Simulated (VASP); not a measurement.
# PaBr3 (Pm-3m) in VASP: notebook, part 2 of 2

VASP 6.6.1. Earlier steps stand in the parts before.

### 3 Single point, PBE, collinear spin

This run uses another cell than the first one, of 47.73 Å³/atom.

Input file INCAR:

```
PREC     = Accurate       # precision mode
ENCUT    = 520            # plane-wave cutoff, eV
EDIFF    = 1E-6           # SCF threshold, eV
ISMEAR   = 0              # smearing method
SIGMA    = 0.05           # smearing width, eV
LREAL    = False          # projectors in reciprocal space
LASPH    = True           # aspherical terms in the spheres
NELM     = 150            # most SCF steps
ALGO     = Normal         # electronic algorithm
ISIF     = 2              # what is computed and relaxed
LWAVE    = False          # write WAVECAR
LCHARG   = False          # write CHGCAR
ISPIN    = 2              # spin polarisation
MAGMOM   = 1.73 0 0 0     # initial moments
LORBIT   = 11             # projections on sites
LMAXMIX  = 6              # l up to which the mixer works
GGA      = PE             # functional
NBANDS   = 29             # bands
```

Input file KPOINTS:

```
regular mesh
0
Gamma
  4 4 4
```

Input file POSCAR:

```
PaBr3
1.0
    5.7580571305      0.0000000000      0.0000000000
    0.0000000000      5.7580571305      0.0000000000
    0.0000000000      0.0000000000      5.7580571305
Pa Br
1 3
Direct
    0.0000000000      0.0000000000      0.0000000000
    0.5000000000      0.0000000000      0.0000000000
    0.0000000000      0.0000000000      0.5000000000
    0.0000000000      0.5000000000      0.0000000000
```

Potentials or basis: VASP PAW PBE potentials, release 64 (Pa, Br).

Started as:

```
$ cat potpaw_PBE.64/Pa/POTCAR potpaw_PBE.64/Br/POTCAR > POTCAR
$ mpirun -np 1 vasp_std > vasp.out
```

OUTCAR:

```text
PREC = Accurate
   ENCUT = 520
   EDIFF = 1E-6
   ISMEAR = 0
   LREAL = False
   LASPH = True
   NELM = 150
   ISIF = 2
   ISPIN = 2
   LORBIT = 11
   GGA = PE

 ion  position               nearest neighbor table
   1  0.000  0.000  0.000-   2 2.88   3 2.88   4 2.88   3 2.88   4 2.88   2 2.88
   2  0.500  0.000  0.000-   1 2.88   1 2.88
   3  0.000  0.000  0.500-   1 2.88   1 2.88
   4  0.000  0.500  0.000-   1 2.88   1 2.88

  LATTYP: Found a simple cubic cell.
 ALAT       =     5.7580571305

  Lattice vectors:

 A1 = (   5.7580571305,   0.0000000000,   0.0000000000)
 A2 = (   0.0000000000,   5.7580571305,   0.0000000000)
 A3 = (   0.0000000000,   0.0000000000,   5.7580571305)

Analysis of symmetry for initial positions (statically):
=====================================================================
 Subroutine PRICEL returns:
 Original cell was already a primitive cell.

 Routine SETGRP: Setting up the symmetry group for a
 simple cubic supercell.

 Subroutine GETGRP returns: Found 48 space group operations
 (whereof 48 operations were pure point group operations)
 out of a pool of 48 trial point group operations.

The static configuration has the point symmetry O_h .

Analysis of symmetry for dynamics (positions and initial velocities):
=====================================================================
 Subroutine PRICEL returns:
 Original cell was already a primitive cell.

 Routine SETGRP: Setting up the symmetry group for a
 simple cubic supercell.

 Subroutine GETGRP returns: Found 48 space group operations
 (whereof 48 operations were pure point group operations)
 out of a pool of 48 trial point group operations.

The dynamic configuration has the point symmetry O_h .

Analysis of structural, dynamic, and magnetic symmetry:
=====================================================================
 Subroutine PRICEL returns:
[... 149 lines left out ...]
 val. band max:        2.1493745833   @ k =   0.5000   0.2500   0.0000
 cond. band min:       2.1723700561   @ k =   0.5000   0.0000   0.0000
 fundamental gap:      0.0229954728
 Fermi energy:         2.1535976396

 spin component 1

 k-point     1 :       0.0000    0.0000    0.0000
  band No.  band energies     occupation
      1     -40.8461      1.00000
      2     -17.6662      1.00000
      3     -17.6662      1.00000
      4     -17.6662      1.00000
      5     -14.6354      1.00000
      6     -14.4371      1.00000
[... 309 lines left out ...]
     28       6.7793      0.00000
     29       6.7793      0.00000
 Fermi energy:         2.1535976396

 spin component 2

 k-point     1 :       0.0000    0.0000    0.0000
  band No.  band energies     occupation
      1     -39.8731      1.00000
      2     -16.9127      1.00000
      3     -16.9127      1.00000
      4     -16.9127      1.00000
      5     -14.6391      1.00000
      6     -14.4528      1.00000
[... 309 lines left out ...]
     28       7.0371      0.00000
     29       7.0371      0.00000

------------------------ aborting loop because EDIFF is reached ----------------------------------------

  FORCE on cell =-STRESS in cart. coord.  units (eV):
  Direction    XX          YY          ZZ          XY          YZ          ZX
  --------------------------------------------------------------------------------------
  -------------------------------------------------------------------------------------
  Total        0.0552473      0.0552473      0.0552473     -0.0000000      0.0000000     -0.0000000
  in kB        0.4636534      0.4636534      0.4636534     -0.0000000      0.0000000     -0.0000000
  external PRESSURE =       0.4636534 kB  Pullay stress =       0.0000000 kB

 VOLUME and BASIS-vectors are now :
 -----------------------------------------------------------------------------
  energy-cutoff  :      520.00
  volume of cell :      190.91
      direct lattice vectors                 reciprocal lattice vectors
     5.758057131  0.000000000  0.000000000     0.173669691  0.000000000  0.000000000
     0.000000000  5.758057131  0.000000000     0.000000000  0.173669691  0.000000000
     0.000000000  0.000000000  5.758057131     0.000000000  0.000000000  0.173669691

 POSITION                                       TOTAL-FORCE (eV/Angst)
 -----------------------------------------------------------------------------------
      0.00000      0.00000      0.00000         0.000000      0.000000      0.000000
      2.87903      0.00000      0.00000         0.000000      0.000000      0.000000
      0.00000      0.00000      2.87903         0.000000      0.000000      0.000000
      0.00000      2.87903      0.00000         0.000000      0.000000      0.000000
 -----------------------------------------------------------------------------------
    total drift:                                0.000000      0.000000      0.000000

  FREE ENERGIE OF THE ION-ELECTRON SYSTEM (eV)
  ---------------------------------------------------
  free  energy   TOTEN  =       -19.1059241976 eV

  energy  without entropy=      -19.0921353018  energy(sigma->0) =      -19.09902975

 total charge

# of ion       s       p       d       f       tot
--------------------------------------------------
    1        2.094   5.826   0.754   1.828  10.502
    2        1.605   3.284   0.016   0.000   4.904
    3        1.605   3.284   0.016   0.000   4.904
    4        1.605   3.284   0.016   0.000   4.904
--------------------------------------------------
tot          6.907  15.678   0.802   1.828  25.215

 magnetization (x)

# of ion       s       p       d       f       tot
--------------------------------------------------
    1        0.017   0.022   0.193   1.554   1.785
    2       -0.003  -0.034   0.010   0.000  -0.026
    3       -0.003  -0.034   0.010   0.000  -0.026
    4       -0.003  -0.034   0.010   0.000  -0.026
--------------------------------------------------
tot          0.009  -0.079   0.223   1.554   1.707
```

It took 2 min on 1 thread of Intel Xeon Platinum 8488C (Sapphire Rapids), shared host; peak memory 0.44 GiB.

Results:

```
Free energy                                           : -19.1059 eV
Pressure                                              : 0.0 GPa
Band gap on the k mesh                                : zero (filled and empty bands overlap)
Net moment                                            : 2.00 μB per cell
Site moments                                          : Pa +1.78; Br -0.03 μB
Valence electrons inside the program's atomic spheres : Pa 10.50; Br 4.90
```

Levels at points of the mesh, in eV from the Fermi level:
Spin up:
| k point | band 14 | band 15 | band 16 | band 17 | band 18 | band 19 | band 20 | band 21 | band 22 | band 23 |
| --- | --- | --- | --- | --- | --- | --- | --- | --- | --- | --- |
| (0.00, 0.00, 0.00) | -4.25 | -4.25 | -4.25 | -0.10 | -0.10 | -0.10 | 0.30 | 0.30 | 0.30 | 0.59 |
| (0.50, 0.00, 0.00) | -4.33 | -4.28 | -4.28 | -0.06 | 0.02 | 0.02 | 0.30 | 0.57 | 0.60 | 0.92 |
| (0.50, 0.50, 0.00) | -4.45 | -4.45 | -3.60 | -0.11 | -0.02 | -0.02 | 0.52 | 0.52 | 0.54 | 0.59 |
| (0.50, 0.50, 0.50) | -3.60 | -3.60 | -3.60 | -0.13 | -0.13 | -0.13 | 0.25 | 0.25 | 0.25 | 0.49 |
Spin down:
```tsv
k point	band 12	band 13	band 14	band 15	band 16	band 17	band 18	band 19	band 20	band 21
(0.00, 0.00, 0.00)	-4.26	-4.26	-4.22	-4.22	-4.22	0.48	0.48	0.48	1.17	1.52
(0.50, 0.00, 0.00)	-4.58	-4.57	-4.30	-4.24	-4.24	0.53	1.14	1.21	1.21	1.24
(0.50, 0.50, 0.00)	-4.57	-4.57	-4.43	-4.43	-3.63	0.97	0.97	1.11	1.19	1.23
(0.50, 0.50, 0.50)	-5.32	-5.32	-3.62	-3.62	-3.62	0.86	0.86	0.86	1.03	1.20
```

Caveat: spin-orbit coupling is left out, which moves the levels of the heavy elements.

The gap in the log of VASP goes by the Fermi energy; the results here count the filled bands.